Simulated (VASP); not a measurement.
# TiSi2 (Fddd) in VASP: single point with PBEsol

Aim: the single point of TiSi2 with PBEsol.

Everything below comes from runs of VASP 6.6.1. Logs are shortened: lines on timing, memory, paths and dates and some standing lists are left out, and cuts for length are marked.

## Step 1: The cell of the first run

It takes space group Fddd (No. 70, orthorhombic). Conventional cell: a = 4.827 Å, b = 8.268 Å, c = 8.294 Å, α = 90.00°, β = 90.00°, γ = 90.00°. Ti (site symmetry 222) has 10 Si at 2.50 to 2.79 Å and 4 Ti at 3.17 Å within 3.3 Å. Within 3.3 Å of Si (site symmetry 2) lie 9 Si at 2.48 to 3.17 Å and 5 Ti at 2.50 to 2.79 Å.

## Step 2: Single point, PBEsol

INCAR reads:

```
PREC = Accurate
ENCUT = 520
EDIFF = 1E-7
ISMEAR = 0
SIGMA = 0.15
LREAL = F
LASPH = T
NELM = 80
ALGO = Normal
ISIF = 2
LWAVE = F
LCHARG = F
GGA = PS
NBANDS = 29
```

KPOINTS reads:

```
Automatic mesh
0
Gamma
  14 14 14
```

POSCAR reads:

```
TiSi2
1.0
    0.0000000000      4.1471101955      4.1339968537
    2.4134968620      0.0000000000      4.1339968537
    2.4134968620      4.1471101955      0.0000000000
Ti Si
2 4
Direct
    0.7500000000      0.7500000000      0.7500000000
    0.5000000000      0.5000000000      0.5000000000
    0.0861670623      0.4138329377      0.0861670623
    0.4138329377      0.0861670623      0.4138329377
    0.1638329377      0.8361670623      0.1638329377
    0.8361670623      0.1638329377      0.8361670623
```

Potentials or basis: VASP PAW PBE potentials, release 64 (Ti_sv, Si).

Launch:

```bash
$ cat potpaw_PBE.64/Ti_sv/POTCAR potpaw_PBE.64/Si/POTCAR > POTCAR
$ mpirun -np 1 vasp_std > vasp.out
```

OUTCAR:

```text
PREC = Accurate
   ENCUT = 520
   EDIFF = 1E-7
   ISMEAR = 0
   LREAL = F
   LASPH = T
   NELM = 80
   ISIF = 2
   GGA = PS

 ion  position               nearest neighbor table
   1  0.750  0.750  0.750-   6 2.50   5 2.50   6 2.50   5 2.50   4 2.77   4 2.77   3 2.77   3 2.77
                             3 2.79   4 2.79
   2  0.500  0.500  0.500-   3 2.50   4 2.50   3 2.50   4 2.50   5 2.77   5 2.77   6 2.77   6 2.77
                             5 2.79   6 2.79
   3  0.086  0.414  0.086-   5 2.48   5 2.48   2 2.50   2 2.50   4 2.72   1 2.77   1 2.77   1 2.79
                             4 2.81   4 2.81
   4  0.414  0.086  0.414-   6 2.48   6 2.48   2 2.50   2 2.50   3 2.72   1 2.77   1 2.77   1 2.79
                             3 2.81   3 2.81
   5  0.164  0.836  0.164-   3 2.48   3 2.48   1 2.50   1 2.50   6 2.72   2 2.77   2 2.77   2 2.79
                             6 2.81   6 2.81
   6  0.836  0.164  0.836-   4 2.48   4 2.48   1 2.50   1 2.50   5 2.72   2 2.77   2 2.77   2 2.79
                             5 2.81   5 2.81

  LATTYP: Found a face centered orthorhombic cell.
 ALAT       =     4.8269937240
 B/A-ratio  =     1.7128660570
 C/A-ratio  =     1.7182993940

  Lattice vectors:

 A1 = (   0.0000000000,   4.1471101955,  -4.1339968537)
 A2 = (   2.4134968620,   4.1471101955,   0.0000000000)
 A3 = (   2.4134968620,   0.0000000000,  -4.1339968537)

Analysis of symmetry for initial positions (statically):
=====================================================================
 Subroutine PRICEL returns:
 Original cell was already a primitive cell.

 Routine SETGRP: Setting up the symmetry group for a
 face centered orthorhombic supercell.

 Subroutine GETGRP returns: Found  8 space group operations
 (whereof  4 operations were pure point group operations)
 out of a pool of  8 trial point group operations.

The static configuration has the point symmetry D_2 .
 The point group associated with its full space group is D_2h.

Analysis of symmetry for dynamics (positions and initial velocities):
=====================================================================
 Subroutine PRICEL returns:
 Original cell was already a primitive cell.

 Routine SETGRP: Setting up the symmetry group for a
 face centered orthorhombic supercell.

 Subroutine GETGRP returns: Found  8 space group operations
 (whereof  4 operations were pure point group operations)
 out of a pool of  8 trial point group operations.

The dynamic configuration has the point symmetry D_2 .
 The point group associated with its full space group is D_2h.

 Subroutine INISYM returns: Found  8 space group operations
 (whereof  4 operations are pure point group operations),
 and found     1 'primitive' translations

----------------------------------------------------------------------------------------

                                     Primitive cell

  volume of cell :      82.7547

  direct lattice vectors                    reciprocal lattice vectors
     0.000000000  4.147110195  4.133996854    -0.207168283  0.120565882  0.120948326
     2.413496862  0.000000000  4.133996854     0.207168283 -0.120565882  0.120948326
     2.413496862  4.147110195  0.000000000     0.207168283  0.120565882 -0.120948326

  length of vectors
     5.855634292  4.786950709  4.798279908     0.268483383  0.268483383  0.268483383

  position of ions in fractional coordinates (direct lattice)
     0.750000000  0.750000000  0.750000000
     0.500000000  0.500000000  0.500000000
     0.086167062  0.413832938  0.086167062
     0.413832938  0.086167062  0.413832938
     0.163832938  0.836167062  0.163832938
     0.836167062  0.163832938  0.836167062

  ion indices of the primitive-cell ions
   primitive index   ion index
                 1           1
                 2           2
                 3           3
                 4           4
                 5           5
                 6           6

----------------------------------------------------------------------------------------

 KPOINTS: Automatic mesh

Automatic generation of k-mesh.
 Grid dimensions read from file:
 generate k-points for:   14   14   14

 Generating k-lattice:

  Cartesian coordinates                     Fractional coordinates (reciprocal lattice)
    -0.014797734  0.008611849  0.008639166     0.071428571 -0.000000000  0.000000000
     0.014797734 -0.008611849  0.008639166    -0.000000000  0.071428571  0.000000000
     0.014797734  0.008611849 -0.008639166     0.000000000  0.000000000  0.071428571

  Length of vectors
     0.019177384  0.019177384  0.019177384

  Shift w.r.t. Gamma in fractional coordinates (k-lattice)
     0.000000000  0.000000000  0.000000000

 Subroutine IBZKPT returns following result:
 ===========================================

 Found    428 irreducible k-points:

 Following reciprocal coordinates:
            Coordinates               Weight
  0.000000  0.000000  0.000000      1.000000
  0.071429  0.000000 -0.000000      8.000000
  0.142857  0.000000  0.000000      8.000000
  0.214286  0.000000 -0.000000      8.000000
  0.285714 -0.000000  0.000000      8.000000
  0.357143 -0.000000  0.000000      8.000000
[... 16 lines left out ...]
  0.214286  0.142857  0.000000      8.000000
  0.285714  0.142857  0.000000      8.000000
 [... further k-points ...]
   k-points           NKPTS =    428   k-points in BZ     NKDIM =    428   number of bands    NBANDS=     29
   number of dos      NEDOS =    301   number of ions     NIONS =      6
   total plane-waves  NPLWV =  62208
   dimension x,y,z NGX =    48 NGY =   36 NGZ =   36
   dimension x,y,z NGXF=    96 NGYF=   72 NGZF=   72
   ions per type =               2   4
   NGX,Y,Z   is equivalent  to a cutoff of  13.63, 12.50, 12.47 a.u.
   NGXF,Y,Z  is equivalent  to a cutoff of  27.26, 25.00, 24.95 a.u.
 SYSTEM =  unknown system
   PREC   = accura    normal or accurate (medium, high low for compatibility)
   ISTART =      0    job   : 0-new  1-cont  2-samecut
   ICHARG =      2    charge: 1-file 2-atom 10-const
   ISPIN  =      1    spin polarized calculation?
   LNONCOLLINEAR =      F non collinear calculations
   LSORBIT =      F    spin-orbit coupling
   LASPH  =      T    aspherical Exc in radial PAW
   ENCUT  =  520.0 eV  38.22 Ry    6.18 a.u.  10.89  8.90  8.92*2*pi/ulx,y,z
   NELM   =     80;   NELMIN=  2; NELMDL= -5     # of ELM steps
   EDIFF  = 0.1E-06   stopping-criterion for ELM
   LREAL  =      F    real-space projection
   EDIFFG = 0.1E-05   stopping-criterion for IOM
   NSW    =      0    number of steps for IOM
   IBRION =     -1    ionic relax: 0-MD 1-quasi-New 2-CG
   NFREE  =      0    steps in history (QN), initial steepest desc. (CG)
   ISIF   =      2    stress and relaxation
   ISYM   =      2    0-nonsym 1-usesym 2-fastsym
   POTIM  = 0.5000    time-step for ionic-motion
   TEBEG  =    0.0;   TEEND  =   0.0 temperature during run
   PSTRESS=    0.0 pullay stress
   NELECT =      40.0000    total number of electrons
   NUPDOWN=      -1.0000    fix difference up-down
   EMIN   =  10.00;   EMAX   =-10.00  energy-range for DOS
   EFERMI =   0.00;   METHOD = LEGACY
   ISMEAR =     0;   SIGMA  =   0.15  broadening in eV -4-tet -1-fermi 0-gaus
   EFERMI_NEDOS =   21; number of points for ismear=-14 and -15
   IALGO  =     38    algorithm
   IMIX   =      4    mixing-type and parameters
     AMIX     =   0.40;   BMIX     =  1.00
     AMIX_MAG =   1.60;   BMIX_MAG =  1.00
  volume/ion in A,a.u.               =      13.79        93.08
  Fermi-wavevector in a.u.,A,eV,Ry     =   1.284786  2.427893 22.458786  1.650674
  Thomas-Fermi vector in A             =   2.416959
   LORBIT       =      0    0 simple, 1 ext, 2 COOP (PROOUT), +10 PAW based schemes
   GGA     = PS    functional components
   LHFCALC =     F    Hartree Fock is set to
   AEXX    =    0.0000 exact exchange contribution
   IVDW    =     0    specifies the selected vdW correction
   LEPSILON=     F    determine dielectric tensor
   LRPA    =     F    only Hartree local field effects (RPA)
 non-spin polarized calculation
 Gauss-broadening in eV      SIGMA  =   0.15
  energy-cutoff  :      520.00
  volume of cell :       82.75
 maximum number of plane-waves:      2257
 NGX is ok and might be reduce to    48

 number of electron      40.0000000 magnetization

 Free energy of the ion-electron system (eV)
  ---------------------------------------------------
  ext. energy  EPLUGINS =         0.00000000
  ---------------------------------------------------
  free energy    TOTEN  =       -43.58718054 eV

  energy without entropy =      -43.56142851  energy(sigma->0) =      -43.57430453

 E-fermi :  10.2334     XC(G=0): -11.8780

 val. band max:       10.2331868633   @ k =  -0.3571   0.2143   0.0714
 cond. band min:      10.2343677292   @ k =  -0.2857   0.3571   0.2143
 fundamental gap:      0.0011808659
 Fermi energy:        10.2334131566

 k-point     1 :       0.0000    0.0000    0.0000
  band No.  band energies     occupation
      1     -45.7025      2.00000
      2     -45.6696      2.00000
      3     -22.2040      2.00000
      4     -22.1779      2.00000
      5     -22.1188      2.00000
      6     -22.1009      2.00000
[... 21 lines left out ...]
     28      14.1969      0.00000
     29      14.2436      0.00000

 k-point     2 :       0.0714    0.0000   -0.0000
  band No.  band energies     occupation
      1     -45.7022      2.00000
      2     -45.6699      2.00000
      3     -22.2037      2.00000
      4     -22.1781      2.00000
      5     -22.1198      2.00000
      6     -22.1008      2.00000
[... 21 lines left out ...]
     28      14.0408      0.00000
     29      14.1106      0.00000

 k-point     3 :       0.1429    0.0000    0.0000
  band No.  band energies     occupation
      1     -45.7012      2.00000
      2     -45.6708      2.00000
      3     -22.2031      2.00000
      4     -22.1783      2.00000
      5     -22.1229      2.00000
      6     -22.1001      2.00000
[... 638 lines left out ...]
      5     -22.1329      2.00000
      6     -22.0958      2.00000
[... 21 lines left out ...]
     28      14.1419      0.00000
     29      14.6425      0.00000

 k-point    24 :       0.2857    0.1429    0.0000
  band No.  band energies     occupation
      1     -45.6982      2.00000
      2     -45.6737      2.00000
      3     -22.2011      2.00000
      4     -22.1658      2.00000
      5     -22.1392      2.00000
      6     -22.0937      2.00000
[... 21 lines left out ...]
     28      14.3278      0.00000
     29      14.7560      0.00000

 [... further k-points ...]

------------------------ aborting loop because EDIFF is reached ----------------------------------------

  FORCE on cell =-STRESS in cart. coord.  units (eV):
  Direction    XX          YY          ZZ          XY          YZ          ZX
  --------------------------------------------------------------------------------------
  -------------------------------------------------------------------------------------
  Total       -1.1354908     -2.1096341      5.8037437      0.0000000      0.0000000      0.0000000
  in kB      -21.9837487    -40.8437178    112.3637833      0.0000000      0.0000000      0.0000000
  external PRESSURE =      16.5121056 kB  Pullay stress =       0.0000000 kB

 VOLUME and BASIS-vectors are now :
 -----------------------------------------------------------------------------
  energy-cutoff  :      520.00
  volume of cell :       82.75
      direct lattice vectors                 reciprocal lattice vectors
     0.000000000  4.147110195  4.133996854    -0.207168283  0.120565882  0.120948326
     2.413496862  0.000000000  4.133996854     0.207168283 -0.120565882  0.120948326
     2.413496862  4.147110195  0.000000000     0.207168283  0.120565882 -0.120948326

 POSITION                                       TOTAL-FORCE (eV/Angst)
 -----------------------------------------------------------------------------------
      3.62025      6.22067      6.20100        -0.000000      0.000000      0.000000
      2.41350      4.14711      4.13400         0.000000      0.000000      0.000000
      1.20675      0.71469      2.06700         0.000000     -0.056359      0.000000
      1.20675      3.43242      2.06700         0.000000      0.056359      0.000000
      2.41350      1.35887      4.13400        -0.000000      0.056359      0.000000
      2.41350      6.93535      4.13400        -0.000000     -0.056359      0.000000
 -----------------------------------------------------------------------------------
    total drift:                               -0.000000     -0.000000     -0.000000

  FREE ENERGIE OF THE ION-ELECTRON SYSTEM (eV)
  ---------------------------------------------------
  free  energy   TOTEN  =       -43.5871805409 eV

  energy  without entropy=      -43.5614285122  energy(sigma->0) =      -43.57430453
```

It took 14 min on 1 thread of AMD EPYC 9R45 (Zen 5), shared host; peak memory 0.83 GiB.

What came out:

```
Free energy            : -43.5872 eV
Pressure               : 1.7 GPa
Largest force          : 0.056 eV/Å
Band gap on the k mesh : zero (bands 20 and 21 overlap by 1.91 eV)
```

Forces on the atoms (eV/Å):
```
Ti   0.000  0.000  0.000
Ti   0.000  0.000  0.000
Si   0.000 -0.056  0.000
Si   0.000  0.056  0.000
Si   0.000  0.056  0.000
Si   0.000 -0.056  0.000
```

Stress tensor (GPa, compression positive):
```
-2.20  0.00  0.00
 0.00 -4.08  0.00
 0.00  0.00 11.24
```

Levels at points of the mesh, in eV from the Fermi level:
```tsv
k point	band 16	band 17	band 18	band 19	band 20	band 21	band 22	band 23	band 24	band 25
(0.00, 0.00, 0.00)	-2.22	-2.21	-2.13	-1.91	-1.51	-0.92	2.19	2.98	3.38	3.63
(0.50, 0.00, 0.00)	-2.38	-1.83	-1.20	-0.04	0.14	0.97	1.50	1.84	2.21	2.62
(0.50, 0.50, 0.00)	-2.86	-1.69	-1.69	-1.01	-1.01	1.11	1.11	3.24	3.24	3.52
(0.50, 0.00, 0.50)	-2.30	-2.14	-2.14	-0.97	-0.97	1.25	1.25	3.47	3.47	3.52
(0.00, 0.50, 0.50)	-1.21	-1.16	-1.16	-0.76	-0.76	1.02	1.02	2.45	2.45	3.24
```

Caveat: the stress differs along the axes, from -4 to 11 GPa; the PAW data sets were made with another functional, which shifts forces and pressure a little.
